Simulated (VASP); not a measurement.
SiO2: single point with LDA

System: SiO2, a slab with vacuum.

```
CELL_PARAMETERS angstrom
4.88810 0.00000 0.00000
-0.05485 4.72804 0.00000
0.00000 0.00000 18.77274
ATOMIC_POSITIONS crystal
Si 0.34698 0.36430 0.13267
Si 0.16774 0.87962 0.20333
Si 0.68434 0.70083 0.28792
Si 0.87187 0.13853 0.04390
O 0.24193 0.21339 0.19788
O 0.33212 0.73841 0.29035
O 0.77072 0.83848 0.04263
O 0.64161 0.28359 0.11222
O 0.75759 0.40397 0.30722
O 0.85216 0.78070 0.22420
O 0.27522 0.68045 0.13050
O 0.17937 0.23701 0.04064
```

```
Program             : VASP 6.6.1
Task                : single point
Functional          : LDA
Potentials or basis : VASP PAW LDA potentials, release 64 (Si, O)
Cutoff              : 520 eV
k mesh              : 5 × 5 × 1
Occupations         : fermi-dirac, width 0.02 eV
Spin                : no spin polarisation
```

The largest force is 7.666 eV/Å. The band gap on the k mesh is 1.61 eV (least direct gap 1.72 eV).

Forces in eV/Å, atoms in the order of the input:
```
Si   1.044  0.048 -7.595
Si   1.047 -3.577  2.713
Si  -6.084 -2.007  2.993
Si  -1.960  1.228  3.247
O   -2.336 -3.442  3.176
O    1.337  2.309 -3.942
O   -0.543 -2.053 -1.196
O    3.818 -0.540 -1.970
O    0.699 -2.339  1.824
O    3.971  4.043 -5.119
O   -1.726  4.772  3.103
O    0.732  1.557  2.767
```

Levels at points of the mesh, in eV from the valence-band top:
| k point | band 28 | band 29 | band 30 | band 31 | band 32 | band 33 | band 34 | band 35 | band 36 | band 37 |
| --- | --- | --- | --- | --- | --- | --- | --- | --- | --- | --- |
| (0.00, 0.00, 0.00) | -1.92 | -1.11 | -0.68 | -0.44 | -0.11 | 1.61 | 2.21 | 4.14 | 5.25 | 5.92 |

Run time: 5.3 min on 1 thread of Oxide Virtual Turin-like Processor, on a shared host, peak memory 0.39 GiB.

Caveat: there is no dipole correction, which matters where the two faces differ.
